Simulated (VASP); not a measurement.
# Co3Sn2: single point with PBEsol

Co3Sn2:

```
Co Sn
1.0
     4.10723    0.00000    0.00000
    -2.05362    3.55697    0.00000
     0.00000    0.00000    4.92797
Co Sn
3 2
Direct
  0.00000 0.00000 0.74636
  0.00000 0.00000 0.25364
  0.66667 0.33333 0.00000
  0.66667 0.33333 0.50000
  0.33333 0.66667 0.00000
```

```
Program                : VASP 6.6.1
Task                   : single point
Functional             : PBEsol
Potentials or basis    : VASP PAW PBE potentials, release 64 (Co, Sn_d)
Cutoff                 : 520 eV
k mesh                 : 12 × 12 × 8
Occupations            : gaussian, width 0.1 eV
Spin                   : no spin polarisation
Dipole correction      : no
Further INCAR settings : ALGO = Fast; EDIFF = 1e-06; NBANDS = 36
```

The pressure is 5.2 GPa, the largest force is 0.206 eV/Å and the band gap on the k mesh is zero (an odd number of electrons rules out a gap without spin polarisation).

Forces in eV/Å, atoms in the order of the input:
```
Co   0.000  0.000  0.206
Co   0.000  0.000 -0.206
Co   0.000  0.000  0.000
Sn   0.000  0.000  0.000
Sn   0.000  0.000  0.000
```

Stress tensor (GPa, compression positive):
```
3.77 0.00 0.00
0.00 3.77 0.00
0.00 0.00 7.98
```

Levels at points of the mesh, in eV from the Fermi level:
```tsv
k point	band 25	band 26	band 27	band 28	band 29	band 30
(0.00, 0.00, 0.00)	-0.24	0.06	0.06	1.28	2.58	2.58
(0.50, 0.00, 0.00)	-0.56	-0.55	-0.34	-0.19	-0.03	0.31
(0.00, 0.00, 0.50)	-0.34	-0.33	-0.33	2.41	3.77	3.98
(0.50, 0.00, 0.50)	-0.69	-0.55	-0.38	-0.14	-0.06	1.22
```

Wall time 6.5 min on 1 thread of Intel Xeon 8259CL (shared host), peak memory 0.34 GiB.

Caveat: the cell stands under pressure; the PAW data sets were made with another functional, which shifts forces and pressure a little; spin-orbit coupling is left out, which moves the levels of the heavy elements; the run has no spin polarisation. Spin polarisation is off, so any magnetic state and its effect on volume and gap are missing.
